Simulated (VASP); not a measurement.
CdSe:

```
CELL_PARAMETERS angstrom
0.00000 3.02500 3.02500
3.02500 0.00000 3.02500
3.02500 3.02500 0.00000
ATOMIC_POSITIONS crystal
Cd 0.00000 0.00000 0.00000
Se 0.25000 0.25000 0.25000
```

| Item | Value |
| --- | --- |
| Program | VASP 6.6.1 |
| Task | relaxation of cell and atoms |
| Functional | PBE |
| Potentials or basis | VASP PAW PBE potentials, release 64 (Cd, Se) |
| Cutoff | 500 eV |
| k mesh | 8 × 8 × 8 |
| Occupations | gaussian, width 0.02 eV |
| Spin | no spin polarisation |

At the start: pressure 4.1 GPa; volume 27.68 Å³/atom.

**Question.** How do energy, volume and symmetry change on relaxing?

**Answer.** Over 5 steps the energy falls by 26.3 meV/atom and the volume is 29.87 Å³/atom (+7.9 %); space group F-43m (No. 216, to 0.1 Å) before and after.

The path:
```csv
step,energy change (eV),largest force (eV/Å),pressure (GPa),volume (Å³)
1,0.0000,0.0000,4.12,55.36
2,-0.0472,0.0000,-1.09,61.27
3,-0.0526,0.0000,0.01,59.73
4,-0.0526,0.0000,-0.05,59.82
5,-0.0526,0.0000,0.01,59.73
```

Final structure:
```
Cd Se
1.0
     0.00000    3.10263    3.10263
     3.10263    0.00000    3.10263
     3.10263    3.10263    0.00000
Cd Se
1 1
Direct
  0.00000 0.00000 0.00000
  0.25000 0.25000 0.25000
```

Run time: the PBE cell relaxation behind this (2 atoms in its input) took 2.5 min on one MPI rank of Intel Xeon (Emerald Rapids). The command was `mpirun -np 1 vasp_std > vasp.out`. The host was shared with other jobs, which can slow a run.
